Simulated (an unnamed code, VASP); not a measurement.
Ru in VASP and in the unnamed code

File POSCAR:

```
Ru
1.0
    0.0000000000      1.9033641158      1.9033641158
    1.9033641158      0.0000000000      1.9033641158
    1.9033641158      1.9033641158      0.0000000000
Ru
1
Direct
    0.0000000000      0.0000000000      0.0000000000
```

The input INCAR.step1:

```
  ALGO = Normal
  EDIFF = 1E-5
  ENCUT = 620
  GGA = PE
  GGA_COMPAT = F
  ISMEAR = 0
  LASPH = T
  LCHARG = F
  LREAL = F
  LWAVE = T
  NBANDS = 14
  NELM = 120
  PREC = Accurate
  SIGMA = 0.05
```

INCAR.step2

```
  ALGO = Normal
  EDIFF = 1E-6
  ENCUT = 620
  GGA_COMPAT = F
  ISIF = 2
  ISMEAR = 0
  ISTART = 1
  LASPH = T
  LCHARG = F
  LMIXTAU = T
  LREAL = F
  LWAVE = F
  METAGGA = R2SCAN
  NBANDS = 14
  NELM = 120
  PREC = Accurate
  SIGMA = 0.05
```

File KPOINTS:

```
k-points
0
Gamma
  18 18 18
```

Input for the unnamed code:

```yaml
crystal:
  lattice:
    - [0.0, 1.9033641158, 1.9033641158]
    - [1.9033641158, 0.0, 1.9033641158]
    - [1.9033641158, 1.9033641158, 0.0]
  atoms:
    - { symbol: Ru, position: [0.0, 0.0, 0.0] }
basis:
  ecutwfc: 600
  ecutrho_ratio: 5
kpoints:
  mp_grid: { grid: [18, 18, 18] }
hamiltonian:
  xc: r2scan
scf:
  occupations: { method: gaussian, width: 0.05 }
output:
  forces: true
  stress: true
  eigenvalues: true
```

Alike in both runs: task single point; functional r2SCAN; k mesh 18 × 18 × 18; occupations gaussian, width 0.05 eV; no spin polarisation.

```csv
,VASP,unnamed code
version,VASP 6.6.1,unnamed code
potentials or method,"VASP PAW PBE potentials, release 64 (Ru_sv)","scalar-relativistic, plane waves, PAW"
plane-wave cutoff (eV),620,600
valence electrons in the cell,16,16
```

VASP gave:

- gap on the k mesh at the Fermi level (eV): none
- pressure (GPa): -5.5

Problem. Which values does the unnamed code return?

Solution. gap on the k mesh at the Fermi level (eV): none; pressure (GPa): -5.6.

VASP's potentials were made for PBE, not for r2SCAN. A gap of «none» marks a metal or a gap that the smearing closes. The functional is the same, so the differences come from potentials, cutoffs and numerics.
